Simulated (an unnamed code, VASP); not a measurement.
FeBiO3 in VASP and in the unnamed code

The input POSCAR:

```
FeBiO3
1.0
    2.8010974344      1.6172143578      4.6669587868
   -2.8010974344      1.6172143578      4.6669587868
    0.0000000000     -3.2344287155      4.6669587868
Fe Bi O
2 2 6
Direct
    0.2253309175      0.2253309175      0.2253309175
    0.7253309175      0.7253309175      0.7253309175
    0.0026911037      0.0026911037      0.0026911037
    0.5026911037      0.5026911037      0.5026911037
    0.3900091210      0.5322499726      0.9338188853
    0.9338188853      0.3900091210      0.5322499726
    0.5322499726      0.9338188853      0.3900091210
    0.4338188853      0.0322499726      0.8900091210
    0.0322499726      0.8900091210      0.4338188853
    0.8900091210      0.4338188853      0.0322499726
```

File INCAR.step1:

```
SYSTEM = FeBiO3
  ALGO = Normal
  EDIFF = 1E-5
  ENCUT = 660
  GGA = PE
  GGA_COMPAT = .FALSE.
  ISMEAR = 0
  LASPH = .TRUE.
  LCHARG = .FALSE.
  LREAL = .FALSE.
  LWAVE = .TRUE.
  NBANDS = 52
  NELM = 120
  PREC = Accurate
  SIGMA = 0.05
```

INCAR.step2

```
SYSTEM = FeBiO3
  ALGO = Normal
  EDIFF = 1E-6
  ENCUT = 660
  GGA_COMPAT = .FALSE.
  ISIF = 2
  ISMEAR = 0
  ISTART = 1
  LASPH = .TRUE.
  LCHARG = .TRUE.
  LELF = .TRUE.
  LMIXTAU = .TRUE.
  LREAL = .FALSE.
  LVHAR = .TRUE.
  LWAVE = .FALSE.
  METAGGA = R2SCAN
  NBANDS = 52
  NELM = 120
  PREC = Accurate
  SIGMA = 0.05
```

The input KPOINTS:

```
k-points
0
G
  6 6 6
  0 0 0
```

Input for the unnamed code:

```yaml
crystal:
  lattice:
    - [2.8010974249, 1.6172143523, 4.6669588105]
    - [-2.8010974249, 1.6172143523, 4.6669588105]
    - [0.0, -3.2344287045, 4.6669588106]
  atoms:
    - { symbol: Fe, position: [0.2253309159, 0.2253309159, 0.2253309159] }
    - { symbol: Fe, position: [0.7253309159, 0.7253309159, 0.7253309159] }
    - { symbol: Bi, position: [0.0026911022, 0.0026911022, 0.0026911022] }
    - { symbol: Bi, position: [0.5026911022, 0.5026911022, 0.5026911022] }
    - { symbol: O, position: [0.3900091244, 0.5322499674, 0.9338188902] }
    - { symbol: O, position: [0.9338188902, 0.3900091244, 0.5322499674] }
    - { symbol: O, position: [0.5322499674, 0.9338188902, 0.3900091244] }
    - { symbol: O, position: [0.4338188902, 0.0322499674, 0.8900091244] }
    - { symbol: O, position: [0.0322499674, 0.8900091244, 0.4338188902] }
    - { symbol: O, position: [0.8900091244, 0.4338188902, 0.0322499674] }
basis:
  ecutwfc: 500
  ecutrho_ratio: 4
kpoints:
  mp_grid: { grid: [6, 6, 6] }
hamiltonian:
  xc: r2scan
scf:
  occupations: { method: gaussian, width: 0.05 }
output:
  forces: true
  stress: true
  eigenvalues: true
```

Alike in both runs: task single point; functional r2SCAN; k mesh 6 × 6 × 6; occupations gaussian, width 0.05 eV; no spin polarisation.

|  | VASP | unnamed code |
| --- | --- | --- |
| version | VASP 6.6.1 | unnamed code |
| potentials or method | VASP PAW PBE potentials, release 64 (Fe, Bi_d, O), cutoff 660 eV | scalar-relativistic, plane waves, PAW |
| valence electrons in the cell | 82 | 98 |

|  | VASP | unnamed code | unnamed code less VASP |
| --- | --- | --- | --- |
| gap on the k mesh at the Fermi level (eV) | none | none | - |
| pressure (GPa) | -13.2 | -13.6 | -0.47 |
| traceless stress, the component that is largest in VASP (GPa) | 0.44 | 0.31 | -0.126 |
| rms of the force components (eV/Å) | 0.423 | 0.426 | +0.0030 |

VASP's potentials were made for PBE, not for r2SCAN. Atom by atom the forces differ by 0.030 eV/Å (rms over components). A gap of «none» marks a metal or a gap that the smearing closes. With one functional, cell and mesh, what is left measures potentials, basis and numerics. VASP's potentials hold 82 valence electrons a cell and the unnamed code's 98, so a difference there can come from the potentials and not from the codes.

Spin-orbit coupling is off throughout.

Run times:

- unnamed code: 5.3 s of wall time on 4 threads of an AMD EPYC 9R45 (Zen 5), started by `dft run input.yaml --threads 4 --pin off --max-ram 10240MiB --backend cpu --events-out ev --progress --plain --runs-dir out`.

Each run was timed once on a host shared with other jobs, which can slow it. A run may also have computed things that aren't shown. The unnamed code was a development build. These times show the scale of the cost.
